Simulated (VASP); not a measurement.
# Si3N4 (P31c) in VASP: relaxation of the atoms with PBE

Aim: the relaxation of the atoms of Si3N4 with PBE.

Program: VASP 6.6.1. These are calculated values, not measurements. Logs are shortened: lines on timing, memory, paths and dates and some standing lists are left out, and cuts for length are marked.

### Step 1. The cell of the first run

The structure is trigonal, space group P31c (No. 159). The conventional cell has a = 7.785 Å, b = 7.785 Å, c = 5.643 Å, α = 90.00°, β = 90.00°, γ = 120.00°. Si (site symmetry 1) has 4 N at 1.66 to 1.88 Å within 2.2 Å. Within 2.2 Å of Si (site symmetry 1) lie 4 N at 1.64 to 1.81 Å. Within 2.2 Å of N (site symmetry 3) lie 3 Si at 1.64 Å. Within 2.3 Å of N (site symmetry 3) lie 3 Si at 1.75 Å. Within 2.2 Å of N (site symmetry 1) lie 3 Si at 1.66 to 1.78 Å. Within 2.3 Å of N (site symmetry 1) lie 3 Si at 1.74 to 1.88 Å.

### Step 2. Relaxation of the atoms, PBE

File INCAR:

```
SYSTEM = Si3N4
PREC     = Accurate       ! precision mode
ENCUT    = 520            ! plane-wave cutoff, eV
EDIFF    = 1E-7           ! SCF threshold, eV
ISMEAR   = -1             ! smearing method
SIGMA    = 0.02           ! smearing width, eV
LREAL    = Auto         
LASPH    = .True.         ! aspherical terms in the spheres
NELM     = 100            ! most SCF steps
ALGO     = Normal         ! electronic algorithm
ISIF     = 2              ! what is computed and relaxed
LWAVE    = .False.        ! write WAVECAR
LCHARG   = .False.        ! write CHGCAR
GGA      = PE             ! functional
IBRION   = 2              ! ionic algorithm
NSW      = 80             ! ionic steps
EDIFFG   = -0.02          ! ionic threshold
LUSENCCL = .False.
```

File KPOINTS:

```
regular mesh
0
Gamma
  4 4 5
  0 0 0
```

File POSCAR:

```
Si3N4
1.0
    7.7853000000      0.0000000000      0.0000000000
   -3.8926500000      6.7422675761      0.0000000000
    0.0000000000      0.0000000000      5.6431000000
Si N
12 16
Direct
    0.0806000000      0.5005000000      0.6775000000
    0.4995000000      0.5801000000      0.6775000000
    0.4199000000      0.9194000000      0.6775000000
    0.5005000000      0.0806000000      0.1775000000
    0.5801000000      0.4995000000      0.1775000000
    0.9194000000      0.4199000000      0.1775000000
    0.2386000000      0.1547000000      0.4642000000
    0.8453000000      0.0839000000      0.4642000000
    0.9161000000      0.7614000000      0.4642000000
    0.1547000000      0.2386000000      0.9642000000
    0.0839000000      0.8453000000      0.9642000000
    0.7614000000      0.9161000000      0.9642000000
    0.0000000000      0.0000000000      0.5000000000
    0.0000000000      0.0000000000      0.0000000000
    0.3333333333      0.6666666667      0.6331000000
    0.6666666667      0.3333333333      0.1331000000
    0.6531000000      0.6110000000      0.4570000000
    0.3890000000      0.0421000000      0.4570000000
    0.9579000000      0.3469000000      0.4570000000
    0.6110000000      0.6531000000      0.9570000000
    0.0421000000      0.3890000000      0.9570000000
    0.3469000000      0.9579000000      0.9570000000
    0.3184000000      0.3088000000      0.7275000000
    0.6912000000      0.0096000000      0.7275000000
    0.9904000000      0.6816000000      0.7275000000
    0.3088000000      0.3184000000      0.2275000000
    0.0096000000      0.6912000000      0.2275000000
    0.6816000000      0.9904000000      0.2275000000
```

Potentials or basis: VASP PAW PBE potentials, release 64 (Si, N).

The run is started by

```bash
$ cat potpaw_PBE.64/Si/POTCAR potpaw_PBE.64/N/POTCAR > POTCAR
$ mpirun -np 1 vasp_std > vasp.out
```

OUTCAR:

```text
SYSTEM = Si3N4
   PREC = Accurate
   ENCUT = 520
   EDIFF = 1E-7
   ISMEAR = -1
   LREAL = Auto
   LASPH = .True.
   NELM = 100
   ISIF = 2
   GGA = PE
   IBRION = 2
   NSW = 80
   EDIFFG = -0.02

 ion  position               nearest neighbor table
   1  0.081  0.501  0.678-  19 1.66  15 1.75  21 1.75  25 1.88  10 2.88   2 3.00   3 3.00   6 3.02
                             6 3.02   8 3.06  11 3.12   9 3.13
   2  0.499  0.580  0.678-  17 1.66  15 1.75  20 1.75  23 1.88  12 2.88   1 3.00   3 3.00   5 3.02
                             5 3.02   9 3.06  10 3.12   7 3.13
   3  0.420  0.919  0.678-  18 1.66  15 1.75  22 1.75  24 1.88  11 2.88   2 3.00   1 3.00   4 3.02
                             4 3.02   7 3.06  12 3.12   8 3.13
   4  0.501  0.081  0.178-  22 1.66  16 1.75  18 1.75  28 1.88   7 2.88   6 3.00   5 3.00   3 3.02
                             3 3.02  11 3.06   8 3.12  12 3.13
   5  0.580  0.499  0.178-  20 1.66  16 1.75  17 1.75  26 1.88   9 2.88   6 3.00   4 3.00   2 3.02
                             2 3.02  12 3.06   7 3.12  10 3.13
   6  0.919  0.420  0.178-  21 1.66  16 1.75  19 1.75  27 1.88   8 2.88   5 3.00   4 3.00   1 3.02
                             1 3.02  10 3.06   9 3.12  11 3.13
   7  0.239  0.155  0.464-  13 1.64  26 1.74  18 1.78  23 1.81   8 2.83   9 2.83   4 2.88  10 3.04
                            10 3.04   3 3.06   5 3.12   2 3.13
   8  0.845  0.084  0.464-  13 1.64  28 1.74  19 1.78  24 1.81   7 2.83   9 2.83   6 2.88  12 3.04
                            12 3.04   1 3.06   4 3.12   3 3.13
   9  0.916  0.761  0.464-  13 1.64  27 1.74  17 1.78  25 1.81   8 2.83   7 2.83   5 2.88  11 3.04
[... 9 lines left out ...]
  15  0.333  0.667  0.633-   3 1.75   1 1.75   2 1.75
  16  0.667  0.333  0.133-   6 1.75   4 1.75   5 1.75
  17  0.653  0.611  0.457-   2 1.66   5 1.75   9 1.78
  18  0.389  0.042  0.457-   3 1.66   4 1.75   7 1.78
[... 8 lines left out ...]
  27  0.010  0.691  0.227-   9 1.74  11 1.81   6 1.88
  28  0.682  0.990  0.227-   8 1.74  12 1.81   4 1.88

  LATTYP: Found a hexagonal cell.
 ALAT       =     7.7853000000
 C/A-ratio  =     0.7248404044

  Lattice vectors:

 A1 = (   7.7853000000,   0.0000000000,   0.0000000000)
 A2 = (  -3.8926500000,   6.7422675761,   0.0000000000)
 A3 = (   0.0000000000,   0.0000000000,   5.6431000000)

Analysis of symmetry for initial positions (statically):
=====================================================================
 Subroutine PRICEL returns:
 Original cell was already a primitive cell.

 Routine SETGRP: Setting up the symmetry group for a
 hexagonal supercell.

 Subroutine GETGRP returns: Found  6 space group operations
 (whereof  3 operations were pure point group operations)
 out of a pool of 24 trial point group operations.

The static configuration has the point symmetry C_3 .
 The point group associated with its full space group is C_3v.

Analysis of symmetry for dynamics (positions and initial velocities):
=====================================================================
 Subroutine PRICEL returns:
 Original cell was already a primitive cell.

 Routine SETGRP: Setting up the symmetry group for a
 hexagonal supercell.

 Subroutine GETGRP returns: Found  6 space group operations
 (whereof  3 operations were pure point group operations)
 out of a pool of 24 trial point group operations.

The dynamic configuration has the point symmetry C_3 .
 The point group associated with its full space group is C_3v.

 Subroutine INISYM returns: Found  6 space group operations
 (whereof  3 operations are pure point group operations),
 and found     1 'primitive' translations

----------------------------------------------------------------------------------------

                                     Primitive cell

  volume of cell :     296.2096

  direct lattice vectors                    reciprocal lattice vectors
     7.785300000  0.000000000  0.000000000     0.128447202  0.074159027 -0.000000000
    -3.892650000  6.742267576  0.000000000     0.000000000  0.148318053  0.000000000
     0.000000000  0.000000000  5.643100000     0.000000000 -0.000000000  0.177207563

  length of vectors
     7.785300000  7.785300000  5.643100000     0.148318053  0.148318053  0.177207563

  position of ions in fractional coordinates (direct lattice)
     0.080600000  0.500500000  0.677500000
     0.499500000  0.580100000  0.677500000
     0.419900000  0.919400000  0.677500000
     0.500500000  0.080600000  0.177500000
[... 87 lines left out ...]
  0.250000  0.250000  0.000000      6.000000
  0.000000  0.000000  0.200000      2.000000
  0.250000  0.000000  0.200000     12.000000
  0.500000  0.000000  0.200000      6.000000
  0.250000  0.250000  0.200000      6.000000
 -0.250000  0.500000  0.200000      6.000000
  0.000000  0.000000  0.400000      2.000000
  0.250000  0.000000  0.400000     12.000000
  0.500000  0.000000  0.400000      6.000000
  0.250000  0.250000  0.400000      6.000000
 -0.250000  0.500000  0.400000      6.000000
   k-points           NKPTS =     14   k-points in BZ     NKDIM =     14   number of bands    NBANDS=     79
   number of dos      NEDOS =    301   number of ions     NIONS =     28
   total plane-waves  NPLWV = 151200
   dimension x,y,z NGX =    60 NGY =   60 NGZ =   42
   dimension x,y,z NGXF=   120 NGYF=  120 NGZF=   84
   ions per type =              12  16
   NGX,Y,Z   is equivalent  to a cutoff of  12.81, 12.81, 12.37 a.u.
   NGXF,Y,Z  is equivalent  to a cutoff of  25.62, 25.62, 24.75 a.u.
 SYSTEM =  Si3N4
   PREC   = accura    normal or accurate (medium, high low for compatibility)
   ISTART =      0    job   : 0-new  1-cont  2-samecut
   ICHARG =      2    charge: 1-file 2-atom 10-const
   ISPIN  =      1    spin polarized calculation?
   LNONCOLLINEAR =      F non collinear calculations
   LSORBIT =      F    spin-orbit coupling
   LASPH  =      T    aspherical Exc in radial PAW
   ENCUT  =  520.0 eV  38.22 Ry    6.18 a.u.  14.48 14.48 10.49*2*pi/ulx,y,z
   NELM   =    100;   NELMIN=  2; NELMDL= -5     # of ELM steps
   EDIFF  = 0.1E-06   stopping-criterion for ELM
   LREAL  =      T    real-space projection
   EDIFFG = -.2E-01   stopping-criterion for IOM
   NSW    =     80    number of steps for IOM
   IBRION =      2    ionic relax: 0-MD 1-quasi-New 2-CG
   NFREE  =      1    steps in history (QN), initial steepest desc. (CG)
   ISIF   =      2    stress and relaxation
   ISYM   =      2    0-nonsym 1-usesym 2-fastsym
   POTIM  = 0.5000    time-step for ionic-motion
   TEBEG  =    0.0;   TEEND  =   0.0 temperature during run
   PSTRESS=    0.0 pullay stress
   NELECT =     128.0000    total number of electrons
   NUPDOWN=      -1.0000    fix difference up-down
   EMIN   =  10.00;   EMAX   =-10.00  energy-range for DOS
   EFERMI =   0.00;   METHOD = LEGACY
   ISMEAR =    -1;   SIGMA  =   0.02  broadening in eV -4-tet -1-fermi 0-gaus
   EFERMI_NEDOS =   21; number of points for ismear=-14 and -15
   IALGO  =     38    algorithm
   IMIX   =      4    mixing-type and parameters
     AMIX     =   0.40;   BMIX     =  1.00
     AMIX_MAG =   1.60;   BMIX_MAG =  1.00
  volume/ion in A,a.u.               =      10.58        71.39
  Fermi-wavevector in a.u.,A,eV,Ry     =   1.237690  2.338894 20.842437  1.531876
  Thomas-Fermi vector in A             =   2.372246
   LORBIT       =      0    0 simple, 1 ext, 2 COOP (PROOUT), +10 PAW based schemes
   GGA     = PE    functional components
   LHFCALC =     F    Hartree Fock is set to
   AEXX    =    0.0000 exact exchange contribution
   IVDW    =     0    specifies the selected vdW correction
   LEPSILON=     F    determine dielectric tensor
   LRPA    =     F    only Hartree local field effects (RPA)
 conjugate gradient relaxation of ions
 non-spin polarized calculation
  energy-cutoff  :      520.00
  volume of cell :      296.21
 maximum number of plane-waves:      8007
 NGX is ok and might be reduce to    60
   NGX = 29   NGY = 29   NGZ = 21

--------------------------------------- Ionic step        1  -------------------------------------------

 number of electron     127.9999994 magnetization

 Free energy of the ion-electron system (eV)
  ---------------------------------------------------
  ext. energy  EPLUGINS =         0.00000000
  ---------------------------------------------------
  free energy    TOTEN  =      -225.48887801 eV

  energy without entropy =     -225.48887801  energy(sigma->0) =     -225.48887801

------------------------ aborting loop because EDIFF is reached ----------------------------------------

  FORCE on cell =-STRESS in cart. coord.  units (eV):
  Direction    XX          YY          ZZ          XY          YZ          ZX
  --------------------------------------------------------------------------------------
  -------------------------------------------------------------------------------------
  Total        5.4447415      5.4447415      6.1398118      0.0000000      0.0000000     -0.0000000
  in kB       29.4502350     29.4502350     33.2098229      0.0000000      0.0000000     -0.0000000
  external PRESSURE =      30.7034310 kB  Pullay stress =       0.0000000 kB
[... 167 lines left out ...]
  FREE ENERGIE OF THE ION-ELECTRON SYSTEM (eV)
  ---------------------------------------------------
  free  energy   TOTEN  =      -228.3837454861 eV

  energy  without entropy=     -228.3837454861  energy(sigma->0) =     -228.38374549

[... ionic steps 4 to 17 ...]

--------------------------------------- Ionic step       18  -------------------------------------------

 number of electron     128.0000002 magnetization

------------------------ aborting loop because EDIFF is reached ----------------------------------------
[... 119 lines left out ...]
--------------------------------------- Ionic step       20  -------------------------------------------

 number of electron     128.0000002 magnetization

 Free energy of the ion-electron system (eV)
  ---------------------------------------------------
  ext. energy  EPLUGINS =         0.00000000
  ---------------------------------------------------
  free energy    TOTEN  =      -229.07185592 eV

  energy without entropy =     -229.07185592  energy(sigma->0) =     -229.07185592

 E-fermi :   6.8340     XC(G=0): -10.7232

 val. band max:        6.3636004215   @ k =   0.5000   0.0000   0.0000
 cond. band min:      11.0372026057   @ k =   0.0000   0.0000   0.0000
 fundamental gap:      4.6736021841
 Fermi energy:         6.8340241004

 k-point     1 :       0.0000    0.0000    0.0000
  band No.  band energies     occupation
      1     -11.6398      2.00000
      2     -10.0854      2.00000
      3     -10.0854      2.00000
      4      -9.6278      2.00000
      5      -9.6278      2.00000
      6      -9.5704      2.00000
[... 1095 lines left out ...]
     75      13.1625      0.00000
     76      13.4574      0.00000
 [bands above 76 left out]

------------------------ aborting loop because EDIFF is reached ----------------------------------------

  FORCE on cell =-STRESS in cart. coord.  units (eV):
  Direction    XX          YY          ZZ          XY          YZ          ZX
  --------------------------------------------------------------------------------------
  -------------------------------------------------------------------------------------
  Total        3.7274556      3.7274556      3.8372610      0.0000000      0.0000000     -0.0000000
  in kB       20.1615530     20.1615530     20.7554825      0.0000000      0.0000000     -0.0000000
  external PRESSURE =      20.3595295 kB  Pullay stress =       0.0000000 kB
[... 43 lines left out ...]
  FREE ENERGIE OF THE ION-ELECTRON SYSTEM (eV)
  ---------------------------------------------------
  free  energy   TOTEN  =      -229.0718559208 eV

  energy  without entropy=     -229.0718559208  energy(sigma->0) =     -229.07185592

 reached required accuracy - stopping structural energy minimisation
```

Wall time 36 min (1 × NVIDIA H100 80GB with 1 thread of AMD EPYC 7R13 (Zen 3), shared host); peak memory 1.5 GiB.

Results:

- Free energy: -229.0719 eV
- Energy gained by relaxing: 128.0 meV/atom
- Ionic steps: 20
- Pressure after relaxing: 2.0 GPa
- Largest force after relaxing: 0.016 eV/Å
- Band gap on the k mesh: 4.67 eV (least direct gap 4.73 eV)

Forces on the atoms (eV/Å):
```
Si  -0.008  0.000 -0.005
Si   0.004 -0.007 -0.005
Si   0.004  0.007 -0.005
Si   0.004 -0.007 -0.005
Si  -0.008  0.000 -0.005
Si   0.004  0.007 -0.005
Si  -0.010 -0.011  0.006
Si   0.014 -0.003  0.006
Si  -0.004  0.014  0.006
Si  -0.004 -0.014  0.006
Si  -0.010  0.011  0.006
Si   0.014  0.003  0.006
N    0.000  0.000  0.006
N    0.000  0.000  0.006
N    0.000  0.000  0.002
N    0.000  0.000  0.002
N   -0.005 -0.009 -0.001
N    0.011  0.000 -0.001
N   -0.005  0.009 -0.001
N   -0.005 -0.009 -0.001
N   -0.005  0.009 -0.001
N    0.011  0.000 -0.001
N   -0.005 -0.004 -0.002
N    0.006 -0.002 -0.002
N   -0.001  0.007 -0.002
N   -0.001 -0.007 -0.002
N   -0.005  0.004 -0.002
N    0.006  0.002 -0.002
```

The path:
| step | energy change (eV) | largest force (eV/Å) | pressure (GPa) |
| --- | --- | --- | --- |
| 1 | 0.0000 | 5.5953 | 3.07 |
| 2 | 3.2498 | 7.6703 | 8.87 |
| 3 | -2.8949 | 1.8129 | 1.60 |
| 4 | -2.9297 | 2.3171 | 2.54 |
| 5 | -3.4110 | 0.6643 | 1.54 |
| 6 | -3.4939 | 0.4834 | 1.55 |
| 7 | -3.4946 | 0.4658 | 1.55 |
| 8 | -3.5493 | 0.2430 | 1.74 |
| 9 | -3.5519 | 0.2699 | 1.79 |
| 10 | -3.5674 | 0.1756 | 1.92 |
| 11 | -3.5681 | 0.1439 | 1.90 |
| 12 | -3.5747 | 0.0920 | 1.91 |
| 13 | -3.5762 | 0.1106 | 1.92 |
| 14 | -3.5805 | 0.0778 | 1.95 |
| 15 | -3.5806 | 0.0908 | 1.95 |
| 16 | -3.5819 | 0.0937 | 1.99 |
| 17 | -3.5821 | 0.0630 | 1.98 |
| 18 | -3.5828 | 0.0201 | 2.02 |
| 19 | -3.5828 | 0.0206 | 2.02 |
| 20 | -3.5830 | 0.0157 | 2.04 |

Final structure:
```
Si N
1.0
     7.78530    0.00000    0.00000
    -3.89265    6.74227    0.00000
     0.00000    0.00000    5.64310
Si N
12 16
Cartesian
  -1.3510 3.4508 3.8548
  1.5796 3.8469 3.8548
  -0.2287 6.1868 3.8548
  3.6640 0.5554 1.0333
  2.5417 3.2915 1.0333
  5.4723 2.8954 1.0333
  1.3213 1.1301 2.6830
  6.1460 0.5792 2.6830
  4.2107 5.0329 2.6830
  0.3181 1.7093 5.5045
  -2.5714 5.6122 5.5045
  2.2533 6.1631 5.5045
  0.0000 0.0000 2.6868
  0.0000 0.0000 5.5084
  0.0000 4.4948 3.5344
  3.8927 2.2474 0.7128
  2.7297 4.1152 2.5726
  2.8566 0.3064 2.5726
  6.0916 2.3207 2.5726
  2.1990 4.4216 5.3942
  -1.1629 2.6271 5.3942
  -1.0360 6.4358 5.3942
  1.2147 2.1500 4.0742
  1.4233 6.7192 4.0742
  -2.6380 4.6153 4.0742
  1.2546 2.1270 1.2526
  5.1073 4.5923 1.2526
  5.3160 0.0230 1.2526
```
